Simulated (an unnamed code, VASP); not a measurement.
**C in VASP and in the unnamed code**

Contents of INCAR:

```
PREC = Accurate
ENCUT = 1300
EDIFF = 1E-6
ISMEAR = 0
SIGMA = 0.05
LREAL = False
LASPH = True
NELM = 120
ALGO = Normal
ISIF = 2
LWAVE = False
LCHARG = False
NBANDS = 11
GGA_COMPAT = False
```

The input KPOINTS:

```
regular mesh
0
Gamma
  12 12 12
```

The input POSCAR:

```
C
1.0
    0.0000000000      1.9600048183      1.6421661991
    1.6951393023      0.0000000000      1.6421661991
    1.6951393023      1.9600048183      0.0000000000
C
2
Direct
    0.5000000000      0.5000000000      0.5000000000
    0.7500000000      0.7500000000      0.7500000000
```

Input for the unnamed code:

```yaml
crystal:
  lattice:
    - [0.0, 1.9600048183, 1.6421661991]
    - [1.6951393023, 0.0, 1.6421661991]
    - [1.6951393023, 1.9600048183, 0.0]
  atoms:
    - { symbol: C, position: [0.5, 0.5, 0.5] }
    - { symbol: C, position: [0.75, 0.75, 0.75] }
basis:
  ecutwfc: 520.0
kpoints:
  mp_grid: { grid: [12, 12, 12] }
hamiltonian:
  xc: lda
  pseudopotentials: { kind: paw, paw: { folder: soft_1 } }
scf:
  occupations: { method: gaussian, width: 0.05 }
output:
  forces: true
  stress: true
  eigenvalues: true
```

Change from the starting cell: strain +e along x and -e along y -0.0750, strain +e along z and -e/2 along x and y -0.0700.

Alike in both runs: task single point; functional LDA; k mesh 12 × 12 × 12; occupations gaussian, width 0.05 eV; no spin polarisation.

```csv
,VASP,unnamed code
version,VASP 6.6.1,unnamed code
potentials or method,"VASP PAW LDA potentials, release 64 (C_h)","scalar-relativistic, plane waves, PAW"
plane-wave cutoff (eV),1300,520
valence electrons in the cell,8,8
```

```tsv
	VASP	unnamed code	unnamed code less VASP
gap on the k mesh at the Fermi level (eV)	1.59	1.59	+0.010
least direct gap on the mesh (eV)	3.91	3.91	-0.002
pressure (GPa)	6.0	5.0	-1.03
traceless stress, the component that is largest in VASP (GPa)	-118.98	-119.02	-0.049
```

The unnamed code warns that its potentials were made for another functional, while VASP's fit it. LDA's correlation is that of Perdew and Zunger in VASP and of Perdew and Wang (1992) in the unnamed code.

Time and hardware:

|  | VASP | unnamed code |
| --- | --- | --- |
| wall time | not given | 1.8 s |
| run on | 1 core | 1 thread |
| processor | Intel Xeon Platinum 8488C (Sapphire Rapids) | Arm Neoverse V2 |
| launch command | `mpirun -np 1 vasp_std > vasp.out` | `dft run input.yaml --threads 1 --pin off --max-ram 2048MiB --backend cpu --events-out ev --progress --plain --runs-dir out` |

Each time is that of a single run on a shared host, so it is rough. A run may also have computed things that aren't shown. The unnamed code was a development build. These times show the scale of the cost.
